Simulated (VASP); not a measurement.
# CSO (R3m) in VASP: a series of runs

The runs below take CSO through single point, with LDA.

All numbers are computed with VASP 6.6.1; they aren't measurements. Logs are shortened: lines on timing, memory, paths and dates and some standing lists are left out, and cuts for length are marked.

**1. The cell of the first run**

The structure is trigonal, space group R3m (No. 160). Conventional cell: a = 6.259 Å, b = 6.259 Å, c = 6.071 Å, α = 90.00°, β = 90.00°, γ = 120.00°. C (site symmetry 3m) has 1 O at 1.18 Å and 1 S at 1.56 Å within 1.6 Å. Within 2.1 Å of S (site symmetry 3m) lie 1 C at 1.56 Å. Within 1.6 Å of O (site symmetry 3m) lie 1 C at 1.18 Å.

**2. Single point, LDA (strain -0.050 along x and y, +0.000 along z)**

Input file INCAR:

```
SYSTEM = CSO
PREC     = Accurate       ! precision mode
ENCUT    = 600            ! plane-wave cutoff, eV
EDIFF    = 1E-6           ! SCF threshold, eV
ISMEAR   = 0              ! smearing method
SIGMA    = 0.05           ! smearing width, eV
LREAL    = .FALSE.        ! projectors in reciprocal space
LASPH    = .TRUE.         ! aspherical terms in the spheres
NELM     = 120            ! most SCF steps
ALGO     = Normal         ! electronic algorithm
ISIF     = 2              ! what is computed and relaxed
LWAVE    = .FALSE.        ! write WAVECAR
LCHARG   = .FALSE.        ! write CHGCAR
GGA      = CA             ! functional
NBANDS   = 15             ! bands
GGA_COMPAT= .FALSE.
```

Input file KPOINTS:

```
regular mesh
0
G
  6 6 6
  0 0 0
```

Input file POSCAR:

```
CSO
1.0
    3.1292895743      1.8066961781      2.0235195782
   -3.1292895743      1.8066961781      2.0235195782
    0.0000000000     -3.6133923562      2.0235195782
C S O
1 1 1
Direct
    0.7977030000      0.7977030000      0.7977030000
    0.5410040000      0.5410040000      0.5410040000
    0.9914930000      0.9914930000      0.9914930000
```

Potentials or basis: VASP PAW LDA potentials, release 64 (C, S, O).

The run is started by

```bash
cat potpaw_LDA.64/C/POTCAR potpaw_LDA.64/S/POTCAR potpaw_LDA.64/O/POTCAR > POTCAR
mpirun -np 1 vasp_std > vasp.out
```

OUTCAR:

```text
SYSTEM = CSO
   PREC = Accurate
   ENCUT = 600
   EDIFF = 1E-6
   ISMEAR = 0
   LREAL = .FALSE.
   LASPH = .TRUE.
   NELM = 120
   ISIF = 2
   GGA = CA

 ion  position               nearest neighbor table
   1  0.798  0.798  0.798-   3 1.18   2 1.56
   2  0.541  0.541  0.541-   1 1.56
   3  0.991  0.991  0.991-   1 1.18

  LATTYP: Found a trigonal (rhomboedric) cell.
 ALAT       =     4.1414050518
 COS(alpha) =    -0.1418947710

  Lattice vectors:

 A1 = (   3.1292895743,   1.8066961781,   2.0235195782)
 A2 = (  -3.1292895743,   1.8066961781,   2.0235195782)
 A3 = (   0.0000000000,  -3.6133923562,   2.0235195782)

Analysis of symmetry for initial positions (statically):
=====================================================================
 Subroutine PRICEL returns:
 Original cell was already a primitive cell.

 Routine SETGRP: Setting up the symmetry group for a
 trigonal (rhombohedral) supercell.

 Subroutine GETGRP returns: Found  6 space group operations
 (whereof  6 operations were pure point group operations)
 out of a pool of 12 trial point group operations.

The static configuration has the point symmetry C_3v.

Analysis of symmetry for dynamics (positions and initial velocities):
=====================================================================
 Subroutine PRICEL returns:
 Original cell was already a primitive cell.

 Routine SETGRP: Setting up the symmetry group for a
 trigonal (rhombohedral) supercell.

 Subroutine GETGRP returns: Found  6 space group operations
 (whereof  6 operations were pure point group operations)
 out of a pool of 12 trial point group operations.

The dynamic configuration has the point symmetry C_3v.

 Subroutine INISYM returns: Found  6 space group operations
 (whereof  6 operations are pure point group operations),
 and found     1 'primitive' translations

----------------------------------------------------------------------------------------

                                     Primitive cell

  volume of cell :      68.6419

  direct lattice vectors                    reciprocal lattice vectors
     3.129289574  1.806696178  2.023519578     0.159780675  0.092249416  0.164729483
    -3.129289574  1.806696178  2.023519578    -0.159780675  0.092249416  0.164729483
     0.000000000 -3.613392356  2.023519578     0.000000000 -0.184498831  0.164729483

  length of vectors
     4.141405052  4.141405052  4.141405052     0.247337060  0.247337060  0.247337060

  position of ions in fractional coordinates (direct lattice)
     0.797703000  0.797703000  0.797703000
     0.541004000  0.541004000  0.541004000
     0.991493000  0.991493000  0.991493000

  ion indices of the primitive-cell ions
   primitive index   ion index
                 1           1
                 2           2
                 3           3

----------------------------------------------------------------------------------------

 KPOINTS: regular mesh

Automatic generation of k-mesh.
 Grid dimensions read from file:
 generate k-points for:    6    6    6

 Generating k-lattice:

  Cartesian coordinates                     Fractional coordinates (reciprocal lattice)
     0.026630112  0.015374903  0.027454914     0.166666667  0.000000000  0.000000000
    -0.026630112  0.015374903  0.027454914     0.000000000  0.166666667  0.000000000
     0.000000000 -0.030749805  0.027454914     0.000000000  0.000000000  0.166666667

  Length of vectors
     0.041222843  0.041222843  0.041222843

  Shift w.r.t. Gamma in fractional coordinates (k-lattice)
     0.000000000  0.000000000  0.000000000

 Subroutine IBZKPT returns following result:
 ===========================================

 Found     32 irreducible k-points:

 Following reciprocal coordinates:
            Coordinates               Weight
  0.000000  0.000000  0.000000      1.000000
  0.166667  0.000000  0.000000      6.000000
  0.333333 -0.000000  0.000000      6.000000
  0.500000 -0.000000  0.000000      3.000000
  0.166667  0.166667  0.000000      6.000000
  0.333333  0.166667  0.000000     12.000000
[... 16 lines left out ...]
  0.500000  0.500000  0.166667      6.000000
 -0.333333  0.500000  0.166667     12.000000
 [... further k-points ...]
   k-points           NKPTS =     32   k-points in BZ     NKDIM =     32   number of bands    NBANDS=     15
   number of dos      NEDOS =    301   number of ions     NIONS =      3
   total plane-waves  NPLWV =  46656
   dimension x,y,z NGX =    36 NGY =   36 NGZ =   36
   dimension x,y,z NGXF=    72 NGYF=   72 NGZF=   72
   ions per type =               1   1   1
   NGX,Y,Z   is equivalent  to a cutoff of  14.45, 14.45, 14.45 a.u.
   NGXF,Y,Z  is equivalent  to a cutoff of  28.90, 28.90, 28.90 a.u.
 SYSTEM =  CSO
   PREC   = accura    normal or accurate (medium, high low for compatibility)
   ISTART =      0    job   : 0-new  1-cont  2-samecut
   ICHARG =      2    charge: 1-file 2-atom 10-const
   ISPIN  =      1    spin polarized calculation?
[... 68 lines left out ...]
      6      -6.3099      2.00000
      7      -2.4868      2.00000
      8      -2.4868      2.00000
      9       2.4669      0.00000
     10       2.4669      0.00000
     11       3.1037      0.00000
     12       6.4876      0.00000
     13       9.4384      0.00000
     14       9.4384      0.00000
     15      10.9937      0.00000

 k-point     2 :       0.1667    0.0000    0.0000
  band No.  band energies     occupation
      1     -23.2896      2.00000
      2     -15.5879      2.00000
      3      -8.5251      2.00000
      4      -6.5934      2.00000
      5      -6.4328      2.00000
      6      -6.3702      2.00000
      7      -2.5801      2.00000
      8      -2.4346      2.00000
      9       2.4805      0.00000
     10       2.5690      0.00000
     11       3.6415      0.00000
     12       6.4224      0.00000
     13       8.8689      0.00000
     14       9.2627      0.00000
     15      10.7406      0.00000

 k-point     3 :       0.3333   -0.0000    0.0000
  band No.  band energies     occupation
      1     -23.2827      2.00000
      2     -15.5756      2.00000
      3      -8.3211      2.00000
      4      -6.9637      2.00000
      5      -6.4784      2.00000
      6      -6.4396      2.00000
      7      -2.7544      2.00000
      8      -2.3270      2.00000
      9       2.5029      0.00000
     10       2.9334      0.00000
     11       4.7436      0.00000
     12       6.3108      0.00000
     13       8.1153      0.00000
     14       8.2007      0.00000
     15      10.6603      0.00000

 k-point     4 :       0.5000   -0.0000    0.0000
  band No.  band energies     occupation
      1     -23.2792      2.00000
      2     -15.5695      2.00000
      3      -8.1723      2.00000
      4      -7.1913      2.00000
      5      -6.5303      2.00000
      6      -6.4428      2.00000
      7      -2.8360      2.00000
      8      -2.2714      2.00000
      9       2.5111      0.00000
     10       3.1454      0.00000
     11       5.6351      0.00000
     12       6.2051      0.00000
     13       7.2707      0.00000
     14       7.8249      0.00000
     15      10.5626      0.00000
[... 307 lines left out ...]
 k-point    22 :      -0.1667    0.3333    0.1667
  band No.  band energies     occupation
      1     -23.2772      2.00000
      2     -15.5492      2.00000
      3      -8.3415      2.00000
      4      -6.9298      2.00000
      5      -6.6073      2.00000
      6      -6.5136      2.00000
      7      -2.7483      2.00000
      8      -2.4369      2.00000
      9       2.6446      0.00000
     10       3.0987      0.00000
     11       5.1415      0.00000
     12       6.1195      0.00000
     13       7.6723      0.00000
     14       8.8553      0.00000
     15       9.2743      0.00000

 k-point    23 :       0.5000    0.5000    0.1667
  band No.  band energies     occupation
      1     -23.2663      2.00000
      2     -15.4879      2.00000
      3      -8.5254      2.00000
      4      -7.0506      2.00000
      5      -6.6689      2.00000
      6      -6.5065      2.00000
      7      -2.6010      2.00000
      8      -2.5896      2.00000
      9       2.7258      0.00000
     10       3.0669      0.00000
     11       4.7865      0.00000
     12       6.5480      0.00000
     13       8.2017      0.00000
     14       9.0194      0.00000
     15       9.9772      0.00000

 k-point    24 :      -0.3333    0.5000    0.1667
  band No.  band energies     occupation
      1     -23.2688      2.00000
      2     -15.5100      2.00000
      3      -8.3472      2.00000
      4      -6.9998      2.00000
      5      -6.7665      2.00000
      6      -6.5684      2.00000
      7      -2.7394      2.00000
      8      -2.5417      2.00000
      9       2.8419      0.00000
     10       3.2363      0.00000
     11       5.1924      0.00000
     12       6.5059      0.00000
     13       7.7342      0.00000
     14       8.2646      0.00000
     15       9.7622      0.00000

 [... further k-points ...]

------------------------ aborting loop because EDIFF is reached ----------------------------------------

  FORCE on cell =-STRESS in cart. coord.  units (eV):
  Direction    XX          YY          ZZ          XY          YZ          ZX
  --------------------------------------------------------------------------------------
  -------------------------------------------------------------------------------------
  Total       -0.4567531     -0.4567531     -2.1896297      0.0000000     -0.0000000      0.0000000
  in kB      -10.6611132    -10.6611132    -51.1083322      0.0000000     -0.0000000      0.0000000
  external PRESSURE =     -24.1435196 kB  Pullay stress =       0.0000000 kB

 VOLUME and BASIS-vectors are now :
 -----------------------------------------------------------------------------
  energy-cutoff  :      600.00
  volume of cell :       68.64
      direct lattice vectors                 reciprocal lattice vectors
     3.129289574  1.806696178  2.023519578     0.159780675  0.092249416  0.164729483
    -3.129289574  1.806696178  2.023519578    -0.159780675  0.092249416  0.164729483
     0.000000000 -3.613392356  2.023519578     0.000000000 -0.184498831  0.164729483

 POSITION                                       TOTAL-FORCE (eV/Angst)
 -----------------------------------------------------------------------------------
      0.00000      0.00000      4.84250         0.000000      0.000000      0.246447
      0.00000      0.00000      3.28420         0.000000      0.000000      0.449757
      0.00000      0.00000      6.01892         0.000000      0.000000     -0.696205
 -----------------------------------------------------------------------------------
    total drift:                                0.000000     -0.000000      0.000252

  FREE ENERGIE OF THE ION-ELECTRON SYSTEM (eV)
  ---------------------------------------------------
  free  energy   TOTEN  =       -21.4600206876 eV

  energy  without entropy=      -21.4600206876  energy(sigma->0) =      -21.46002069
```

Run time: 26 s. Hardware: 1 thread of Intel Xeon 8481C, shared host; peak memory 0.19 GiB.

Results:

```
Free energy            : -21.4600 eV
Pressure               : -2.4 GPa
Largest force          : 0.696 eV/Å
Band gap on the k mesh : 4.69 eV (least direct gap 4.78 eV)
```

Forces in eV/Å, atoms in the order of the input:
```
C    0.000  0.000  0.246
S    0.000  0.000  0.450
O    0.000  0.000 -0.696
```

Levels at points of the mesh, in eV from the valence-band top:
```csv
k point,band 6,band 7,band 8,band 9,band 10,band 11
"(0.00, 0.00, 0.00)",-4.04,-0.22,-0.22,4.74,4.74,5.38
"(0.50, 0.00, 0.00)",-4.17,-0.56,0.00,4.78,5.42,7.91
"(0.50, 0.50, 0.00)",-4.14,-0.22,-0.22,4.77,5.23,6.88
"(0.50, 0.50, 0.50)",-4.54,-0.63,-0.63,5.68,5.68,7.26
```

Caveat: the cell differs from its parent crystal (strain -0.050 along x and y, +0.000 along z). A k mesh can miss the band edges.

**3. Single point, LDA (strain +0.000 along x and y, -0.050 along z)**

Input file INCAR:

```
SYSTEM = CSO
ALGO = Normal
EDIFF = 1E-6
ENCUT = 600
GGA_COMPAT = .False.
ISIF = 2
ISMEAR = 0
LASPH = .True.
LCHARG = .True.
LELF = .True.
LREAL = .False.
LVHAR = .True.
LWAVE = .False.
NBANDS = 15
NELM = 120
PREC = Accurate
SIGMA = 0.05
```

Input file KPOINTS:

```
k-points
0
Gamma
  6 6 6
  0 0 0
```

Input file POSCAR:

```
CSO
1.0
    3.2939890256      1.9017854507      1.9223435993
   -3.2939890256      1.9017854507      1.9223435993
    0.0000000000     -3.8035709013      1.9223435993
C S O
1 1 1
Direct
    0.7977030000      0.7977030000      0.7977030000
    0.5410040000      0.5410040000      0.5410040000
    0.9914930000      0.9914930000      0.9914930000
```

Potentials or basis: VASP PAW LDA potentials, release 64 (C, S, O).

The run is started by

```bash
cat potpaw_LDA.64/C/POTCAR potpaw_LDA.64/S/POTCAR potpaw_LDA.64/O/POTCAR > POTCAR
mpirun -np 1 vasp_std > vasp.out
```

It took 40 s on 1 thread of Intel Xeon 8481C, shared host; peak memory 0.19 GiB.

It converged, with:

* Free energy: -21.1459 eV
* Pressure: 9.1 GPa
* Largest force: 6.542 eV/Å
* Band gap on the k mesh: 5.19 eV (least direct gap 5.30 eV)

Forces on the atoms (eV/Å):
```
C    0.000  0.000 -2.180
S    0.000  0.000 -4.362
O    0.000  0.000  6.542
```

Stress tensor (GPa, compression positive):
```
-1.11  0.00  0.00
 0.00 -1.11  0.00
 0.00  0.00 29.39
```

Levels at points of the mesh, in eV from the valence-band top:
```
           k point  band 5  band 6  band 7  band 8  band 9  band 10  band 11  band 12
(0.00, 0.00, 0.00)   -4.70   -3.88   -0.11   -0.11    5.40     5.40     5.55     9.36
(0.50, 0.00, 0.00)   -4.71   -4.42   -0.48    0.00    5.69     5.97     7.99     9.12
(0.50, 0.50, 0.00)   -4.79   -3.97   -0.18   -0.12    5.39     5.63     7.60     8.81
(0.50, 0.50, 0.50)   -5.02   -4.45   -0.54   -0.54    6.24     6.24     8.43     9.36
```

Caveat: the cell differs from its parent crystal (strain +0.000 along x and y, -0.050 along z); the stress differs along the axes, from -1 to 29 GPa; forces of over 1 eV/Å act on the atoms, so gaps and moduli don't describe the material at rest.

**4. Single point, LDA (strain -0.050 along x and y, -0.025 along z)**

Input file INCAR:

```
  PREC = Accurate
  ENCUT = 600
  EDIFF = 1E-6
  ISMEAR = 0
  SIGMA = 0.05
  LREAL = False
  LASPH = True
  NELM = 120
  ALGO = Normal
  ISIF = 2
  LWAVE = False
  LCHARG = False
  NBANDS = 15
  GGA_COMPAT = False
```

Input file KPOINTS:

```
Automatic mesh
0
Gamma
  6 6 6
```

Input file POSCAR:

```
CSO
1.0
    3.1292895743      1.8066961781      1.9729315887
   -3.1292895743      1.8066961781      1.9729315887
    0.0000000000     -3.6133923562      1.9729315888
C S O
1 1 1
Direct
    0.7977030000      0.7977030000      0.7977030000
    0.5410040000      0.5410040000      0.5410040000
    0.9914930000      0.9914930000      0.9914930000
```

The run is started by

```bash
cat potpaw_LDA.64/C/POTCAR potpaw_LDA.64/S/POTCAR potpaw_LDA.64/O/POTCAR > POTCAR
mpirun -np 1 vasp_std > vasp.out
```

It took 18 s on 1 thread of Intel Xeon 8481C, shared host; peak memory 0.18 GiB.

Results (log left out):

```
Free energy            : -21.4250 eV
Pressure               : 3.2 GPa
Largest force          : 2.570 eV/Å
Band gap on the k mesh : 4.90 eV (least direct gap 5.11 eV)
```

Forces on the atoms (eV/Å):
```
C    0.000  0.000 -0.863
S    0.000  0.000 -1.707
O    0.000  0.000  2.570
```

Stress tensor (GPa, compression positive):
```
-1.11  0.00  0.00
 0.00 -1.11  0.00
 0.00  0.00 11.79
```

Levels at points of the mesh, in eV from the valence-band top:
| k point | band 4 | band 5 | band 6 | band 7 | band 8 | band 9 | band 10 | band 11 | band 12 | band 13 |
| --- | --- | --- | --- | --- | --- | --- | --- | --- | --- | --- |
| (0.00, 0.00, 0.00) | -4.42 | -4.42 | -3.99 | -0.21 | -0.21 | 5.00 | 5.00 | 5.55 | 9.12 | 11.84 |
| (0.50, 0.00, 0.00) | -5.04 | -4.44 | -4.38 | -0.58 | 0.00 | 5.12 | 5.69 | 8.12 | 8.86 | 9.69 |
| (0.50, 0.50, 0.00) | -5.08 | -4.55 | -4.12 | -0.22 | -0.21 | 5.02 | 5.45 | 7.26 | 8.84 | 10.98 |
| (0.50, 0.50, 0.50) | -4.88 | -4.88 | -4.54 | -0.65 | -0.65 | 5.98 | 5.98 | 7.70 | 9.51 | 9.51 |

Caveat: the cell differs from its parent crystal (strain -0.050 along x and y, -0.025 along z); the stress differs along the axes, from -1 to 12 GPa; forces of over 1 eV/Å act on the atoms, so gaps and moduli don't describe the material at rest.

**5. Overview**

| cell | gap on the mesh (eV) | pressure (GPa) | largest force (eV/Å) |
| --- | --- | --- | --- |
| a = 4.141 Å, angles 98.2°, 3 atoms | 4.69 | -2.4 | 0.70 |
| a = 4.262 Å, angles 101.2°, 3 atoms | 5.19 | 9.1 | 6.54 |
| a = 4.117 Å, angles 98.9°, 3 atoms | 4.90 | 3.2 | 2.57 |

Alike in all rows: task single point; level LDA; potentials or basis VASP PAW LDA potentials, release 64 (C, S, O); no spin polarisation; k mesh 6 × 6 × 6; cutoff (eV) 600; smearing gaussian 0.05 eV.

Caveats: forces of over 1 eV/Å act on the atoms, so gaps and moduli don't describe the material at rest (at least some runs); the stress differs along the axes, from -1 to 29 GPa (at least some runs); the stress differs along the axes, from -1 to 12 GPa (at least some runs).

Total energies depend on the potentials used, so only differences within one code and one set of settings carry meaning.
